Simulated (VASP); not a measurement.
Input of a VASP 6.6.1 run:

INCAR

```
SYSTEM = MgO
PREC = Accurate ; ENCUT = 520
EDIFF = 1E-7 ; ISMEAR = 0
SIGMA = 0.01 ; LREAL = .False.
LASPH = .True. ; NELM = 100
ALGO = Normal ; ISIF = 2
LWAVE = .False. ; LCHARG = .True.
GGA = PE ; LELF = .True.
LVHAR = .True. ; NBANDS = 16
```

The input KPOINTS:

```
Automatic mesh
0
Gamma
  6 6 4
  0 0 0
```

Contents of POSCAR:

```
MgO
1.0
    2.9230552963      0.0000000000      0.0000000000
   -1.4615276482      2.5314401432      0.0000000000
    0.0000000000      0.0000000000      5.0921016484
Mg O
2 2
Direct
    0.0000000000      0.0000000000      0.0000000000
    0.0000000000      0.0000000000      0.5000000000
    0.3333333333      0.6666666667      0.2500000000
    0.6666666667      0.3333333333      0.7500000000
```

Potentials or basis: VASP PAW PBE potentials, release 64 (Mg, O).

The run is started by

```sh
$ cat potpaw_PBE.64/Mg/POTCAR potpaw_PBE.64/O/POTCAR > POTCAR
$ mpirun -np 1 vasp_std > vasp.out
```

Question: Predict the pressure.

Answer: 5.0 GPa.

Question: Estimate the band gap on the k mesh.

Answer: 4.45 eV.

Stress tensor (GPa, compression positive):
```
4.72 0.00 0.00
0.00 4.72 0.00
0.00 0.00 5.59
```

Caveat: the cell stands under pressure.

Timing: the PBE single point behind this (4 atoms in its input) took 7 s on one MPI rank of Intel Xeon 6975P-C (Granite Rapids). The host was shared with other jobs.
